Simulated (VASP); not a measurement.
# Ga2SbP (P-4m2) in VASP: single point with r2SCAN

Aim: the single point of Ga2SbP with r2SCAN.

All numbers are computed with VASP 6.6.1; they aren't measurements. Logs are shortened: lines on timing, memory, paths and dates and some standing lists are left out, and cuts for length are marked.

## 1. The cell of the first run

It takes space group P-4m2 (No. 115, tetragonal). The conventional cell has a = 4.173 Å, b = 4.173 Å, c = 5.917 Å, α = 90.00°, β = 90.00°, γ = 90.00°. Within 3.3 Å of P (site symmetry -4m2) lie 4 Ga at 2.47 Å. Within 3.3 Å of Ga (site symmetry 2mm) lie 2 P at 2.47 Å and 2 Sb at 2.65 Å. Within 3.5 Å of Sb (site symmetry -4m2) lie 4 Ga at 2.65 Å.

## 2. Single point, r2SCAN (volume changed by +6%)

File POSCAR:

```
Ga2SbP
1.0
    4.1728897397      0.0000000000      0.0000000000
    0.0000000000      4.1728897397      0.0000000000
    0.0000000000      0.0000000000      5.9173154494
P Ga Sb
1 2 1
Direct
    0.0000000000      0.0000000000      0.0000000000
    0.0000000000      0.5000000000      0.7759653733
    0.5000000000      0.0000000000      0.2240346267
    0.5000000000      0.5000000000      0.5000000000
```

File INCAR.step1:

```
PREC = Accurate
ENCUT = 520
ISMEAR = -1
SIGMA = 0.02
LREAL = F
LASPH = T
NELM = 80
NBANDS = 26
GGA = PE
ALGO = Normal
EDIFF = 1E-4
LWAVE = T
LCHARG = F
```

File INCAR.step2:

```
PREC = Accurate
ENCUT = 520
EDIFF = 1E-6
ISMEAR = -1
SIGMA = 0.02
LREAL = F
LASPH = T
NELM = 80
ALGO = Normal
ISIF = 2
LWAVE = F
LCHARG = F
METAGGA = R2SCAN
LMIXTAU = T
NBANDS = 26
ISTART = 1
```

File KPOINTS:

```
Automatic mesh
0
Gamma
  6 6 4
```

Potentials or basis: VASP PAW PBE potentials, release 64 (P, Ga_d, Sb).

Launch:

```
> cat potpaw_PBE.64/P/POTCAR potpaw_PBE.64/Ga_d/POTCAR potpaw_PBE.64/Sb/POTCAR > POTCAR
> cp INCAR.step1 INCAR
> mpirun -np 1 vasp_std > vasp.out
> cp INCAR.step2 INCAR
> mpirun -np 1 vasp_std > vasp.out
```

OUTCAR:

```text
PREC = Accurate
   ENCUT = 520
   EDIFF = 1E-6
   ISMEAR = -1
   LREAL = F
   LASPH = T
   NELM = 80
   ISIF = 2
   METAGGA = R2SCAN
   ISTART = 1

 ion  position               nearest neighbor table
   1  0.000  0.000  0.000-   2 2.47   3 2.47   2 2.47   3 2.47
   2  0.000  0.500  0.776-   1 2.47   1 2.47   4 2.65   4 2.65
   3  0.500  0.000  0.224-   1 2.47   1 2.47   4 2.65   4 2.65
   4  0.500  0.500  0.500-   2 2.65   3 2.65   3 2.65   2 2.65

  LATTYP: Found a simple tetragonal cell.
 ALAT       =     4.1728897397
 C/A-ratio  =     1.4180378152

  Lattice vectors:

 A1 = (   4.1728897397,   0.0000000000,   0.0000000000)
 A2 = (   0.0000000000,   4.1728897397,   0.0000000000)
 A3 = (   0.0000000000,   0.0000000000,   5.9173154494)

Analysis of symmetry for initial positions (statically):
=====================================================================
 Subroutine PRICEL returns:
 Original cell was already a primitive cell.

 Routine SETGRP: Setting up the symmetry group for a
 simple tetragonal supercell.

 Subroutine GETGRP returns: Found  8 space group operations
 (whereof  8 operations were pure point group operations)
 out of a pool of 16 trial point group operations.

The static configuration has the point symmetry D_2d.

Analysis of symmetry for dynamics (positions and initial velocities):
=====================================================================
 Subroutine PRICEL returns:
 Original cell was already a primitive cell.

 Routine SETGRP: Setting up the symmetry group for a
 simple tetragonal supercell.

 Subroutine GETGRP returns: Found  8 space group operations
 (whereof  8 operations were pure point group operations)
 out of a pool of 16 trial point group operations.

The dynamic configuration has the point symmetry D_2d.

 Subroutine INISYM returns: Found  8 space group operations
 (whereof  8 operations are pure point group operations),
 and found     1 'primitive' translations

----------------------------------------------------------------------------------------

                                     Primitive cell

  volume of cell :     103.0383

  direct lattice vectors                    reciprocal lattice vectors
     4.172889740  0.000000000  0.000000000     0.239642086  0.000000000  0.000000000
     0.000000000  4.172889740  0.000000000     0.000000000  0.239642086  0.000000000
     0.000000000  0.000000000  5.917315449     0.000000000  0.000000000  0.168995554

  length of vectors
     4.172889740  4.172889740  5.917315449     0.239642086  0.239642086  0.168995554

  position of ions in fractional coordinates (direct lattice)
     0.000000000  0.000000000  0.000000000
     0.000000000  0.500000000  0.775965373
     0.500000000  0.000000000  0.224034627
     0.500000000  0.500000000  0.500000000

  ion indices of the primitive-cell ions
   primitive index   ion index
                 1           1
                 2           2
                 3           3
                 4           4

----------------------------------------------------------------------------------------

 KPOINTS: Automatic mesh

Automatic generation of k-mesh.
 Grid dimensions read from file:
 generate k-points for:    6    6    4

 Generating k-lattice:

  Cartesian coordinates                     Fractional coordinates (reciprocal lattice)
     0.039940348  0.000000000  0.000000000     0.166666667  0.000000000  0.000000000
     0.000000000  0.039940348  0.000000000     0.000000000  0.166666667  0.000000000
     0.000000000  0.000000000  0.042248888     0.000000000  0.000000000  0.250000000

  Length of vectors
     0.039940348  0.039940348  0.042248888

  Shift w.r.t. Gamma in fractional coordinates (k-lattice)
     0.000000000  0.000000000  0.000000000

 Subroutine IBZKPT returns following result:
 ===========================================

 Found     30 irreducible k-points:

 Following reciprocal coordinates:
            Coordinates               Weight
  0.000000  0.000000  0.000000      1.000000
  0.166667  0.000000  0.000000      4.000000
  0.333333  0.000000  0.000000      4.000000
  0.500000  0.000000  0.000000      2.000000
  0.166667  0.166667  0.000000      4.000000
  0.333333  0.166667  0.000000      8.000000
[... 16 lines left out ...]
  0.333333  0.000000  0.500000      4.000000
  0.500000  0.000000  0.500000      2.000000
 [... further k-points ...]
   k-points           NKPTS =     30   k-points in BZ     NKDIM =     30   number of bands    NBANDS=     26
   number of dos      NEDOS =    301   number of ions     NIONS =      4
   total plane-waves  NPLWV =  49152
   dimension x,y,z NGX =    32 NGY =   32 NGZ =   48
   dimension x,y,z NGXF=    64 NGYF=   64 NGZF=   96
   ions per type =               1   2   1
   NGX,Y,Z   is equivalent  to a cutoff of  12.75, 12.75, 13.49 a.u.
   NGXF,Y,Z  is equivalent  to a cutoff of  25.50, 25.50, 26.97 a.u.
 SYSTEM =  unknown system
   PREC   = accura    normal or accurate (medium, high low for compatibility)
   ISTART =      1    job   : 0-new  1-cont  2-samecut
   ICHARG =      0    charge: 1-file 2-atom 10-const
   ISPIN  =      1    spin polarized calculation?
   LNONCOLLINEAR =      F non collinear calculations
   LSORBIT =      F    spin-orbit coupling
   LASPH  =      T    aspherical Exc in radial PAW
   ENCUT  =  520.0 eV  38.22 Ry    6.18 a.u.   7.76  7.76 11.00*2*pi/ulx,y,z
   NELM   =     80;   NELMIN=  2; NELMDL=  0     # of ELM steps
   EDIFF  = 0.1E-05   stopping-criterion for ELM
   LREAL  =      F    real-space projection
   EDIFFG = 0.1E-04   stopping-criterion for IOM
   NSW    =      0    number of steps for IOM
   IBRION =     -1    ionic relax: 0-MD 1-quasi-New 2-CG
   NFREE  =      0    steps in history (QN), initial steepest desc. (CG)
   ISIF   =      2    stress and relaxation
   ISYM   =      2    0-nonsym 1-usesym 2-fastsym
   POTIM  = 0.5000    time-step for ionic-motion
   TEBEG  =    0.0;   TEEND  =   0.0 temperature during run
   PSTRESS=    0.0 pullay stress
   NELECT =      36.0000    total number of electrons
   NUPDOWN=      -1.0000    fix difference up-down
   EMIN   =  10.00;   EMAX   =-10.00  energy-range for DOS
   EFERMI =   0.00;   METHOD = LEGACY
   ISMEAR =    -1;   SIGMA  =   0.02  broadening in eV -4-tet -1-fermi 0-gaus
   EFERMI_NEDOS =   21; number of points for ismear=-14 and -15
   IALGO  =     38    algorithm
   IMIX   =      4    mixing-type and parameters
     AMIX     =   0.40;   BMIX     =  1.00
     AMIX_MAG =   1.60;   BMIX_MAG =  1.00
  volume/ion in A,a.u.               =      25.76       173.83
  Fermi-wavevector in a.u.,A,eV,Ry     =   1.153036  2.178922 18.088833  1.329492
  Thomas-Fermi vector in A             =   2.289683
   LORBIT       =      0    0 simple, 1 ext, 2 COOP (PROOUT), +10 PAW based schemes
   METAGGA = R2SCAN    functional components
   LHFCALC =     F    Hartree Fock is set to
   AEXX    =    0.0000 exact exchange contribution
   IVDW    =     0    specifies the selected vdW correction
   LEPSILON=     F    determine dielectric tensor
   LRPA    =     F    only Hartree local field effects (RPA)
 non-spin polarized calculation
  energy-cutoff  :      520.00
  volume of cell :      103.04
 maximum number of plane-waves:      2800
 NGX is ok and might be reduce to    32
   NGX = 15   NGY = 15   NGZ = 23

 number of electron      35.9999992 magnetization

 Free energy of the ion-electron system (eV)
  ---------------------------------------------------
  ext. energy  EPLUGINS =         0.00000000
  ---------------------------------------------------
  free energy    TOTEN  =       -58.66939532 eV

  energy without entropy =      -58.66937198  energy(sigma->0) =      -58.66938365

 E-fermi :   4.3570     XC(G=0):  -9.8348

 val. band max:        4.2421958766   @ k =   0.0000   0.0000   0.0000
 cond. band min:       4.4575047555   @ k =   0.0000   0.0000   0.0000
 fundamental gap:      0.2153088789
 Fermi energy:         4.3570145042

 k-point     1 :       0.0000    0.0000    0.0000
  band No.  band energies     occupation
      1     -11.2364      2.00000
      2     -11.1753      2.00000
      3     -11.1753      2.00000
      4     -11.1679      2.00000
      5     -11.1358      2.00000
      6     -11.1358      2.00000
[... 18 lines left out ...]
     25      11.3509      0.00000
     26      13.4679      0.00000

 k-point     2 :       0.1667    0.0000    0.0000
  band No.  band energies     occupation
      1     -11.2326      2.00000
      2     -11.1822      2.00000
      3     -11.1729      2.00000
      4     -11.1648      2.00000
      5     -11.1395      2.00000
      6     -11.1384      2.00000
[... 18 lines left out ...]
     25      12.0488      0.00000
     26      12.2053      0.00000

 k-point     3 :       0.3333    0.0000    0.0000
  band No.  band energies     occupation
      1     -11.2264      2.00000
      2     -11.1960      2.00000
      3     -11.1669      2.00000
      4     -11.1612      2.00000
      5     -11.1450      2.00000
      6     -11.1432      2.00000
[... 18 lines left out ...]
     25      10.7894      0.00000
     26      11.2982      0.00000

 k-point     4 :       0.5000    0.0000    0.0000
  band No.  band energies     occupation
      1     -11.2237      2.00000
      2     -11.2031      2.00000
      3     -11.1620      2.00000
      4     -11.1606      2.00000
      5     -11.1503      2.00000
      6     -11.1433      2.00000
[... 18 lines left out ...]
     25      10.2875      0.00000
     26      10.4751      0.00000

 k-point     5 :       0.1667    0.1667    0.0000
  band No.  band energies     occupation
      1     -11.2304      2.00000
      2     -11.1917      2.00000
      3     -11.1680      2.00000
      4     -11.1607      2.00000
      5     -11.1458      2.00000
      6     -11.1355      2.00000
[... 18 lines left out ...]
     25      10.8508      0.00000
     26      11.1215      0.00000

 k-point     6 :       0.3333    0.1667    0.0000
  band No.  band energies     occupation
      1     -11.2283      2.00000
      2     -11.2053      2.00000
      3     -11.1618      2.00000
      4     -11.1556      2.00000
      5     -11.1488      2.00000
      6     -11.1360      2.00000
[... 427 lines left out ...]
 k-point    21 :       0.0000    0.0000    0.5000
  band No.  band energies     occupation
      1     -11.2217      2.00000
      2     -11.1861      2.00000
      3     -11.1656      2.00000
      4     -11.1656      2.00000
      5     -11.1461      2.00000
      6     -11.1461      2.00000
[... 18 lines left out ...]
     25      10.5711      0.00000
     26      10.5711      0.00000

 k-point    22 :       0.1667    0.0000    0.5000
  band No.  band energies     occupation
      1     -11.2206      2.00000
      2     -11.1898      2.00000
      3     -11.1656      2.00000
      4     -11.1650      2.00000
      5     -11.1480      2.00000
      6     -11.1477      2.00000
[... 18 lines left out ...]
     25       9.9512      0.00000
     26      10.1376      0.00000

 k-point    23 :       0.3333    0.0000    0.5000
  band No.  band energies     occupation
      1     -11.2217      2.00000
      2     -11.1993      2.00000
      3     -11.1655      2.00000
      4     -11.1634      2.00000
      5     -11.1508      2.00000
      6     -11.1474      2.00000
[... 18 lines left out ...]
     25      10.5251      0.00000
     26      12.0566      0.00000

 k-point    24 :       0.5000    0.0000    0.5000
  band No.  band energies     occupation
      1     -11.2238      2.00000
      2     -11.2044      2.00000
      3     -11.1655      2.00000
      4     -11.1625      2.00000
      5     -11.1524      2.00000
      6     -11.1459      2.00000
[... 18 lines left out ...]
     25      11.2905      0.00000
     26      12.1478      0.00000

 [... further k-points ...]
[... 5 lines left out ...]
  --------------------------------------------------------------------------------------
  -------------------------------------------------------------------------------------
  Total       -2.1708006     -2.1708006     -2.2113245      0.0000000      0.0000000      0.0000000
  in kB      -33.7545233    -33.7545233    -34.3846437      0.0000000      0.0000000      0.0000000
  external PRESSURE =     -33.9645634 kB  Pullay stress =       0.0000000 kB

 VOLUME and BASIS-vectors are now :
 -----------------------------------------------------------------------------
  energy-cutoff  :      520.00
  volume of cell :      103.04
      direct lattice vectors                 reciprocal lattice vectors
     4.172889740  0.000000000  0.000000000     0.239642086  0.000000000  0.000000000
     0.000000000  4.172889740  0.000000000     0.000000000  0.239642086  0.000000000
     0.000000000  0.000000000  5.917315449     0.000000000  0.000000000  0.168995554

 POSITION                                       TOTAL-FORCE (eV/Angst)
 -----------------------------------------------------------------------------------
      0.00000      0.00000      0.00000         0.000000      0.000000      0.000000
      0.00000      2.08644      4.59163         0.000000     -0.000000     -0.057059
      2.08644      0.00000      1.32568         0.000000      0.000000      0.057059
      2.08644      2.08644      2.95866         0.000000     -0.000000      0.000000
 -----------------------------------------------------------------------------------
    total drift:                                0.000000      0.000000      0.000000

  FREE ENERGIE OF THE ION-ELECTRON SYSTEM (eV)
  ---------------------------------------------------
  free  energy   TOTEN  =       -58.6693953213 eV

  energy  without entropy=      -58.6693719848  energy(sigma->0) =      -58.66938365
```

Run time: 2.5 min. Hardware: 1 thread of Intel Xeon Platinum 8259CL at 2.50GHz (Skylake/Cascade Lake), shared host; peak memory 0.27 GiB.

Results:

```
Free energy            : -58.6694 eV
Pressure               : -3.4 GPa
Largest force          : 0.057 eV/Å
Band gap on the k mesh : 0.22 eV, direct
```

Forces in eV/Å, atoms in the order of the input:
```
P    0.000  0.000  0.000
Ga   0.000  0.000 -0.057
Ga   0.000  0.000  0.057
Sb   0.000  0.000  0.000
```

Caveat: the PAW data sets were made with another functional, which shifts forces and pressure a little; spin-orbit coupling is left out, which moves the levels of the heavy elements. A k mesh can miss the band edges.
